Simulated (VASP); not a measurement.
# Cr (P6/mmm) in VASP: a series of runs

Cr is run at these levels: PBEsol; tasks: single point.

Everything below comes from runs of VASP 6.6.1. Logs are shortened: lines on timing, memory, paths and dates and some standing lists are left out, and cuts for length are marked.

### Step 1. The cell of the first run

Symmetry: P6/mmm, No. 191, hexagonal system. Conventional cell: a = 4.295 Å, b = 4.295 Å, c = 2.314 Å, α = 90.00°, β = 90.00°, γ = 120.00°. Cr (site symmetry 6/mmm) has 14 Cr at 2.31 to 2.74 Å within 3.1 Å. Within 3.1 Å of Cr (site symmetry -6m2) lie 11 Cr at 2.31 to 2.74 Å.

This isn't the form of Cr at room conditions, which is bcc.

### Step 2. Single point, PBEsol, collinear spin, ferromagnetic start (12.32 Å³/atom)

File INCAR:

```
SYSTEM = Cr
PREC = Accurate
ENCUT = 500
EDIFF = 1E-6
ISMEAR = -1
SIGMA = 0.05
LREAL = .False.
LASPH = .True.
NELM = 200
ALGO = Normal
ISIF = 2
LWAVE = .False.
LCHARG = .False.
ISPIN = 2
MAGMOM = 1.5 1.5 1.5
LORBIT = 11
LMAXMIX = 4
GGA = PS
NBANDS = 29
GGA_COMPAT = .False.
```

File KPOINTS:

```
regular mesh
0
Gamma
  10 10 16
  0 0 0
```

File POSCAR:

```
Cr
1.0
    4.2947037027      0.0000000000      0.0000000000
   -2.1473518514      3.7193225083      0.0000000000
    0.0000000000      0.0000000000      2.3137123012
Cr
3
Direct
    0.0000000000      0.0000000000      0.0000000000
    0.3333333333      0.6666666667      0.5000000000
    0.6666666667      0.3333333333      0.5000000000
```

Potentials or basis: VASP PAW PBE potentials, release 64 (Cr_pv).

On the command line:

```console
cat potpaw_PBE.64/Cr_pv/POTCAR > POTCAR
mpirun -np 1 vasp_std > vasp.out
```

OUTCAR:

```text
SYSTEM = Cr
   PREC = Accurate
   ENCUT = 500
   EDIFF = 1E-6
   ISMEAR = -1
   LREAL = .False.
   LASPH = .True.
   NELM = 200
   ISIF = 2
   ISPIN = 2
   LORBIT = 11
   GGA = PS

 ion  position               nearest neighbor table
   1  0.000  0.000  0.000-   2 2.74   3 2.74   2 2.74   3 2.74   3 2.74   3 2.74   2 2.74   2 2.74
                             3 2.74   3 2.74   2 2.74   2 2.74
   2  0.333  0.667  0.500-   3 2.48   3 2.48   3 2.48   1 2.74   1 2.74   1 2.74   1 2.74   1 2.74
                             1 2.74
   3  0.667  0.333  0.500-   2 2.48   2 2.48   2 2.48   1 2.74   1 2.74   1 2.74   1 2.74   1 2.74
                             1 2.74

  LATTYP: Found a hexagonal cell.
 ALAT       =     4.2947037027
 C/A-ratio  =     0.5387361880

  Lattice vectors:

 A1 = (   4.2947037027,   0.0000000000,   0.0000000000)
 A2 = (  -2.1473518514,   3.7193225083,   0.0000000000)
 A3 = (   0.0000000000,   0.0000000000,   2.3137123012)

Analysis of symmetry for initial positions (statically):
=====================================================================
 Subroutine PRICEL returns:
 Original cell was already a primitive cell.

 Routine SETGRP: Setting up the symmetry group for a
 hexagonal supercell.

 Subroutine GETGRP returns: Found 24 space group operations
 (whereof 24 operations were pure point group operations)
 out of a pool of 24 trial point group operations.

The static configuration has the point symmetry D_6h.

Analysis of symmetry for dynamics (positions and initial velocities):
=====================================================================
 Subroutine PRICEL returns:
 Original cell was already a primitive cell.

 Routine SETGRP: Setting up the symmetry group for a
 hexagonal supercell.

 Subroutine GETGRP returns: Found 24 space group operations
 (whereof 24 operations were pure point group operations)
 out of a pool of 24 trial point group operations.

The dynamic configuration has the point symmetry D_6h.

Analysis of structural, dynamic, and magnetic symmetry:
=====================================================================
 Subroutine PRICEL returns:
 Original cell was already a primitive cell.

 Routine SETGRP: Setting up the symmetry group for a
 hexagonal supercell.

 Subroutine GETGRP returns: Found 24 space group operations
 (whereof 24 operations were pure point group operations)
 out of a pool of 24 trial point group operations.

The overall configuration has the point symmetry D_6h.

 Subroutine INISYM returns: Found 24 space group operations
 (whereof 24 operations are pure point group operations),
 and found     1 'primitive' translations

----------------------------------------------------------------------------------------

                                     Primitive cell

  volume of cell :      36.9578

  direct lattice vectors                    reciprocal lattice vectors
     4.294703703  0.000000000  0.000000000     0.232844934  0.134433085  0.000000000
    -2.147351851  3.719322508  0.000000000     0.000000000  0.268866171  0.000000000
     0.000000000  0.000000000  2.313712301     0.000000000  0.000000000  0.432205854

  length of vectors
     4.294703703  4.294703703  2.313712301     0.268866171  0.268866171  0.432205854

  position of ions in fractional coordinates (direct lattice)
     0.000000000  0.000000000  0.000000000
     0.333333333  0.666666667  0.500000000
     0.666666667  0.333333333  0.500000000

  ion indices of the primitive-cell ions
   primitive index   ion index
                 1           1
                 2           2
                 3           3

----------------------------------------------------------------------------------------

 KPOINTS: regular mesh

Automatic generation of k-mesh.
 Grid dimensions read from file:
 generate k-points for:   10   10   16

 Generating k-lattice:

  Cartesian coordinates                     Fractional coordinates (reciprocal lattice)
     0.023284493  0.013443309  0.000000000     0.100000000 -0.000000000  0.000000000
     0.000000000  0.026886617  0.000000000     0.000000000  0.100000000  0.000000000
     0.000000000  0.000000000  0.027012866     0.000000000  0.000000000  0.062500000

  Length of vectors
     0.026886617  0.026886617  0.027012866

  Shift w.r.t. Gamma in fractional coordinates (k-lattice)
     0.000000000  0.000000000  0.000000000

 Subroutine IBZKPT returns following result:
 ===========================================

 Found    126 irreducible k-points:

 Following reciprocal coordinates:
            Coordinates               Weight
  0.000000  0.000000  0.000000      1.000000
  0.100000 -0.000000  0.000000      6.000000
  0.200000 -0.000000  0.000000      6.000000
  0.300000 -0.000000  0.000000      6.000000
  0.400000  0.000000  0.000000      6.000000
  0.500000 -0.000000  0.000000      3.000000
[... 16 lines left out ...]
  0.300000  0.100000  0.062500     24.000000
  0.400000  0.100000  0.062500     24.000000
 [... further k-points ...]
   k-points           NKPTS =    126   k-points in BZ     NKDIM =    126   number of bands    NBANDS=     29
   number of dos      NEDOS =    301   number of ions     NIONS =      3
   total plane-waves  NPLWV =  18432
   dimension x,y,z NGX =    32 NGY =   32 NGZ =   18
   dimension x,y,z NGXF=    64 NGYF=   64 NGZF=   36
   ions per type =               3
   NGX,Y,Z   is equivalent  to a cutoff of  12.39, 12.39, 12.93 a.u.
   NGXF,Y,Z  is equivalent  to a cutoff of  24.77, 24.77, 25.87 a.u.
 SYSTEM =  Cr
   PREC   = accura    normal or accurate (medium, high low for compatibility)
   ISTART =      0    job   : 0-new  1-cont  2-samecut
   ICHARG =      2    charge: 1-file 2-atom 10-const
   ISPIN  =      2    spin polarized calculation?
   LNONCOLLINEAR =      F non collinear calculations
   LSORBIT =      F    spin-orbit coupling
   LASPH  =      T    aspherical Exc in radial PAW
   ENCUT  =  500.0 eV  36.75 Ry    6.06 a.u.   7.83  7.83  4.22*2*pi/ulx,y,z
   NELM   =    200;   NELMIN=  2; NELMDL= -5     # of ELM steps
   EDIFF  = 0.1E-05   stopping-criterion for ELM
   LREAL  =      F    real-space projection
   EDIFFG = 0.1E-04   stopping-criterion for IOM
   NSW    =      0    number of steps for IOM
   IBRION =     -1    ionic relax: 0-MD 1-quasi-New 2-CG
   NFREE  =      0    steps in history (QN), initial steepest desc. (CG)
   ISIF   =      2    stress and relaxation
   ISYM   =      2    0-nonsym 1-usesym 2-fastsym
   POTIM  = 0.5000    time-step for ionic-motion
   TEBEG  =    0.0;   TEEND  =   0.0 temperature during run
   PSTRESS=    0.0 pullay stress
   NELECT =      36.0000    total number of electrons
   NUPDOWN=      -1.0000    fix difference up-down
   EMIN   =  10.00;   EMAX   =-10.00  energy-range for DOS
   EFERMI =   0.00;   METHOD = LEGACY
   ISMEAR =    -1;   SIGMA  =   0.05  broadening in eV -4-tet -1-fermi 0-gaus
   EFERMI_NEDOS =   21; number of points for ismear=-14 and -15
   IALGO  =     38    algorithm
   IMIX   =      4    mixing-type and parameters
     AMIX     =   0.40;   BMIX     =  1.00
     AMIX_MAG =   1.60;   BMIX_MAG =  1.00
  volume/ion in A,a.u.               =      12.32        83.13
  Fermi-wavevector in a.u.,A,eV,Ry     =   1.622832  3.066708 35.832076  2.633583
  Thomas-Fermi vector in A             =   2.716381
   LORBIT       =     11    0 simple, 1 ext, 2 COOP (PROOUT), +10 PAW based schemes
   GGA     = PS    functional components
   LHFCALC =     F    Hartree Fock is set to
   AEXX    =    0.0000 exact exchange contribution
   IVDW    =     0    specifies the selected vdW correction
   LEPSILON=     F    determine dielectric tensor
   LRPA    =     F    only Hartree local field effects (RPA)
 spin polarized calculation
  energy-cutoff  :      500.00
  volume of cell :       36.96
 maximum number of plane-waves:       962
 NGX is ok and might be reduce to    32

 number of electron      35.9999987 magnetization       0.0004838

 number of electron      35.9999987 magnetization      -0.0009584

 Free energy of the ion-electron system (eV)
  ---------------------------------------------------
  ext. energy  EPLUGINS =         0.00000000
  ---------------------------------------------------
  free energy    TOTEN  =       -29.53413612 eV

  energy without entropy =      -29.48895013  energy(sigma->0) =      -29.51154312

 E-fermi :   9.8666     XC(G=0): -13.4290

 val. band max:        9.8647767848   @ k =   0.1000   0.1000   0.4375
 cond. band min:       9.8691095205   @ k =   0.1000  -0.0000   0.3750
 fundamental gap:      0.0043327357
 Fermi energy:         9.8666231576

 spin component 1

 k-point     1 :       0.0000    0.0000    0.0000
  band No.  band energies     occupation
      1     -33.1090      1.00000
      2     -33.1090      1.00000
      3     -33.1058      1.00000
      4     -33.1058      1.00000
      5     -32.6193      1.00000
      6     -32.6193      1.00000
[... 21 lines left out ...]
     28      17.1336      0.00000
     29      17.2221      0.00000
[... 705 lines left out ...]
 k-point    24 :       0.4000    0.1000    0.0625
  band No.  band energies     occupation
      1     -33.2771      1.00000
      2     -33.0952      1.00000
      3     -33.0036      1.00000
      4     -32.8508      1.00000
      5     -32.7681      1.00000
      6     -32.6512      1.00000
[... 21 lines left out ...]
     28      17.2261      0.00000
     29      17.2759      0.00000

 [... further k-points ...]

 spin component 2

 k-point     1 :       0.0000    0.0000    0.0000
  band No.  band energies     occupation
      1     -33.1091      1.00000
      2     -33.1091      1.00000
      3     -33.1063      1.00000
      4     -33.1063      1.00000
      5     -32.6197      1.00000
      6     -32.6197      1.00000
[... 21 lines left out ...]
     28      17.1334      0.00000
     29      17.2218      0.00000
[... 705 lines left out ...]
 k-point    24 :       0.4000    0.1000    0.0625
  band No.  band energies     occupation
      1     -33.2774      1.00000
      2     -33.0954      1.00000
      3     -33.0039      1.00000
      4     -32.8511      1.00000
      5     -32.7685      1.00000
      6     -32.6517      1.00000
[... 21 lines left out ...]
     28      17.0900      0.00000
     29      17.2755      0.00000

 [... further k-points ...]
[... 5 lines left out ...]
  --------------------------------------------------------------------------------------
  -------------------------------------------------------------------------------------
  Total       -3.9409029     -3.9409029     -4.1117546      0.0000000      0.0000000      0.0000000
  in kB     -170.8440738   -170.8440738   -178.2507512      0.0000000      0.0000000      0.0000000
  external PRESSURE =    -173.3129663 kB  Pullay stress =       0.0000000 kB

 VOLUME and BASIS-vectors are now :
 -----------------------------------------------------------------------------
  energy-cutoff  :      500.00
  volume of cell :       36.96
      direct lattice vectors                 reciprocal lattice vectors
     4.294703703  0.000000000  0.000000000     0.232844934  0.134433085  0.000000000
    -2.147351851  3.719322508  0.000000000     0.000000000  0.268866171  0.000000000
     0.000000000  0.000000000  2.313712301     0.000000000  0.000000000  0.432205854

 POSITION                                       TOTAL-FORCE (eV/Angst)
 -----------------------------------------------------------------------------------
      0.00000      0.00000      0.00000         0.000000      0.000000      0.000000
     -0.00000      2.47955      1.15686         0.000000      0.000000      0.000000
      2.14735      1.23977      1.15686        -0.000000      0.000000     -0.000000
 -----------------------------------------------------------------------------------
    total drift:                               -0.000000      0.000000      0.000000

  FREE ENERGIE OF THE ION-ELECTRON SYSTEM (eV)
  ---------------------------------------------------
  free  energy   TOTEN  =       -29.5341361235 eV

  energy  without entropy=      -29.4889501255  energy(sigma->0) =      -29.51154312

 total charge

# of ion       s       p       d       tot
------------------------------------------
    1        0.403   6.361   4.162  10.926
    2        0.414   6.344   4.234  10.993
    3        0.414   6.344   4.234  10.993
--------------------------------------------------
tot          1.231  19.050  12.630  32.911

 magnetization (x)

# of ion       s       p       d       tot
------------------------------------------
    1        0.000   0.000  -0.000  -0.000
    2       -0.000  -0.000  -0.000  -0.000
    3       -0.000  -0.000  -0.000  -0.000
--------------------------------------------------
tot         -0.000  -0.000  -0.001  -0.001
```

Wall time 5.2 min (1 thread of Oxide Virtual Turin-like, shared host); peak memory 0.25 GiB.

Results:

```
Free energy                                           : -29.5341 eV
Pressure                                              : -17.3 GPa
Band gap on the k mesh                                : zero (filled and empty bands overlap)
Net moment                                            : 0.00 μB per cell
Valence electrons inside the program's atomic spheres : Cr 10.93, 10.99 (each value once)
```

Levels at points of the mesh, in eV from the Fermi level:
Spin up:
```
           k point  band 14  band 15  band 16  band 17  band 18  band 19  band 20  band 21  band 22  band 23
(0.00, 0.00, 0.00)    -2.06    -1.98    -1.98    -1.74    -0.31    -0.31     1.26     1.26     1.32     1.32
(0.50, 0.00, 0.00)    -2.30    -1.86    -1.71    -1.53     0.34     0.74     1.26     1.39     1.45     1.67
(0.00, 0.00, 0.50)    -2.42    -1.61    -0.87    -0.87     0.08     0.08     1.45     1.45     1.85     1.85
(0.50, 0.00, 0.50)    -1.84    -1.32    -1.21    -0.16    -0.09     0.82     0.85     1.43     1.51     2.40
```
Spin down:
```csv
k point,band 15,band 16,band 17,band 18,band 19,band 20,band 21,band 22
"(0.00, 0.00, 0.00)",-1.98,-1.98,-1.74,-0.31,-0.31,1.26,1.26,1.32
"(0.50, 0.00, 0.00)",-1.86,-1.71,-1.54,0.34,0.74,1.26,1.39,1.45
"(0.00, 0.00, 0.50)",-1.61,-0.87,-0.87,0.08,0.08,1.45,1.45,1.85
"(0.50, 0.00, 0.50)",-1.32,-1.21,-0.16,-0.09,0.82,0.85,1.43,1.51
```

Caveat: the cell stands under tension; the moments typed at the start vanished in this run; the PAW data sets were made with another functional, which shifts forces and pressure a little.

### Step 3. Single point, PBEsol, collinear spin, ferromagnetic start (12.78 Å³/atom)

This run uses another cell than the first one, of 12.78 Å³/atom.

File INCAR:

```
SYSTEM = Cr
ALGO = Normal
EDIFF = 1E-6
ENCUT = 500
GGA = PS
GGA_COMPAT = .FALSE.
ISIF = 2
ISMEAR = -1
ISPIN = 2
LASPH = .TRUE.
LCHARG = .TRUE.
LELF = .TRUE.
LMAXMIX = 4
LORBIT = 11
LREAL = .FALSE.
LVHAR = .TRUE.
LWAVE = .FALSE.
MAGMOM = 1.5 1.5 1.5
NBANDS = 29
NELM = 200
PREC = Accurate
SIGMA = 0.05
```

File KPOINTS:

```
k-points
0
G
  10 10 16
  0 0 0
```

File POSCAR:

```
Cr
1.0
    4.3470833004      0.0000000000      0.0000000000
   -2.1735416502      3.7646845705      0.0000000000
    0.0000000000      0.0000000000      2.3419310859
Cr
3
Direct
    0.0000000000      0.0000000000      0.0000000000
    0.3333333333      0.6666666667      0.5000000000
    0.6666666667      0.3333333333      0.5000000000
```

Potentials or basis: VASP PAW PBE potentials, release 64 (Cr_pv).

On the command line:

```console
cat potpaw_PBE.64/Cr_pv/POTCAR > POTCAR
mpirun -np 1 vasp_std > vasp.out
```

OUTCAR:

```text
SYSTEM = Cr
   EDIFF = 1E-6
   ENCUT = 500
   GGA = PS
   ISIF = 2
   ISMEAR = -1
   ISPIN = 2
   LASPH = .TRUE.
   LORBIT = 11
   LREAL = .FALSE.
   NELM = 200
   PREC = Accurate

 ion  position               nearest neighbor table
   1  0.000  0.000  0.000-   2 2.77   3 2.77   2 2.77   3 2.77   2 2.77   2 2.77   3 2.77   3 2.77
                             3 2.77   3 2.77   2 2.77   2 2.77
   2  0.333  0.667  0.500-   3 2.51   3 2.51   3 2.51   1 2.77   1 2.77   1 2.77   1 2.77   1 2.77
                             1 2.77
   3  0.667  0.333  0.500-   2 2.51   2 2.51   2 2.51   1 2.77   1 2.77   1 2.77   1 2.77   1 2.77
                             1 2.77

  LATTYP: Found a hexagonal cell.
 ALAT       =     4.3470833004
 C/A-ratio  =     0.5387361879

  Lattice vectors:

 A1 = (   4.3470833004,   0.0000000000,   0.0000000000)
 A2 = (  -2.1735416502,   3.7646845705,   0.0000000000)
 A3 = (   0.0000000000,   0.0000000000,   2.3419310859)

Analysis of symmetry for initial positions (statically):
=====================================================================
 Subroutine PRICEL returns:
 Original cell was already a primitive cell.

[... 1731 lines left out ...]
     28      16.5744      0.00000
     29      16.7750      0.00000

 [... further k-points ...]
[... 5 lines left out ...]
  --------------------------------------------------------------------------------------
  -------------------------------------------------------------------------------------
  Total       -5.4903020     -5.4903020     -5.8475049      0.0000000      0.0000000      0.0000000
  in kB     -229.5123968   -229.5123968   -244.4446338      0.0000000      0.0000000      0.0000000
  external PRESSURE =    -234.4898092 kB  Pullay stress =       0.0000000 kB

 VOLUME and BASIS-vectors are now :
 -----------------------------------------------------------------------------
  energy-cutoff  :      500.00
  volume of cell :       38.33
      direct lattice vectors                 reciprocal lattice vectors
     4.347083300  0.000000000  0.000000000     0.230039300  0.132813252  0.000000000
    -2.173541650  3.764684571  0.000000000     0.000000000  0.265626504  0.000000000
     0.000000000  0.000000000  2.341931086     0.000000000  0.000000000  0.426998047

 POSITION                                       TOTAL-FORCE (eV/Angst)
 -----------------------------------------------------------------------------------
      0.00000      0.00000      0.00000        -0.000000      0.000000      0.000000
     -0.00000      2.50979      1.17097         0.000000      0.000000     -0.000000
      2.17354      1.25489      1.17097        -0.000000      0.000000      0.000000
 -----------------------------------------------------------------------------------
    total drift:                               -0.000000      0.000000      0.000000

  FREE ENERGIE OF THE ION-ELECTRON SYSTEM (eV)
  ---------------------------------------------------
  free  energy   TOTEN  =       -29.3604428566 eV

  energy  without entropy=      -29.3132823544  energy(sigma->0) =      -29.33686261

 total charge

# of ion       s       p       d       tot
------------------------------------------
    1        0.391   6.341   4.125  10.858
    2        0.403   6.325   4.195  10.923
    3        0.403   6.325   4.195  10.923
--------------------------------------------------
tot          1.198  18.992  12.515  32.704

 magnetization (x)

# of ion       s       p       d       tot
------------------------------------------
    1       -0.000  -0.000  -0.003  -0.003
    2        0.000   0.000   0.011   0.011
    3        0.000   0.000   0.011   0.011
--------------------------------------------------
tot          0.000   0.000   0.019   0.019
```

Wall time 3.8 min (1 thread of Oxide Virtual Turin-like, shared host); peak memory 0.25 GiB.

Results:

```yaml
Free_energy: -29.3604 eV
Pressure: -23.4 GPa
Band_gap_on_the_k_mesh: zero (filled and empty bands overlap)
Net_moment: 0.02 μB per cell
Valence_electrons_inside_the_program's_atomic_spheres: Cr 10.86, 10.92 (each value once)
```

Stress tensor (GPa, compression positive):
```
-22.95   0.00   0.00
  0.00 -22.95   0.00
  0.00   0.00 -24.44
```

Caveat: the cell stands under tension; the moments typed at the start vanished in this run; the PAW data sets were made with another functional, which shifts forces and pressure a little.
